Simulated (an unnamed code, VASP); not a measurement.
# One calculation of Sb, two programs

```xyz
8
Lattice="8.9760 0.0000 0.0000 0.0000 4.1534 0.0000 0.0000 0.0000 5.2146" Properties=species:S:1:pos:R:3 pbc="T T T"
Sb    1.3848    1.0384    2.7699
Sb    3.1031    3.1151    0.1626
Sb    5.8728    1.0384    5.0520
Sb    7.5911    3.1151    2.4447
Sb    0.5071    3.1151    4.4321
Sb    3.9808    1.0384    1.8248
Sb    4.9951    3.1151    3.3897
Sb    8.4688    1.0384    0.7824
```

Alike in both runs: task relaxation of cell and atoms; functional PBE; k mesh 2 × 4 × 4; occupations gaussian, width 0.1 eV; no spin polarisation.

```csv
,VASP,unnamed code
version,VASP 6.6.1,unnamed code
potentials or method,"VASP PAW PBE potentials, release 64 (Sb)","scalar-relativistic, plane waves, PAW"
plane-wave cutoff (eV),600,420
valence electrons in the cell,40,120
```

|  | VASP | unnamed code | unnamed code less VASP |
| --- | --- | --- | --- |
| gap on the k mesh at the Fermi level, each at its own relaxed structure (eV) | 0.08 | 0.35 | +0.270 |
| relaxed volume (Å³/atom) | 31.39 | 32.34 | +0.955 |
| relaxed length of the cell vector where the two differ most in proportion (Å) | 12.472 | 12.817 | +0.3455 |

One of these differences is far larger than is usual between the two programs; its cause wasn't traced. VASP's potentials hold 40 valence electrons a cell and the unnamed code's 120, so a difference there can come from the potentials and not from the codes.

Spin-orbit coupling is off throughout. Noted on VASP's run: the volume moved by over 15 %.

Run times:

- unnamed code: 13 min of wall time on 1 thread of an Arm Neoverse V1, started by `dft run input.yaml --threads 1 --pin off --max-ram 2560MiB --backend cpu --events-out ev --progress --plain --runs-dir out`.

Each run was timed once on a shared host, so it is rough. The unnamed code's time covers its whole relaxation, of 35 steps. The unnamed code was a development build. These times show the scale of the cost.
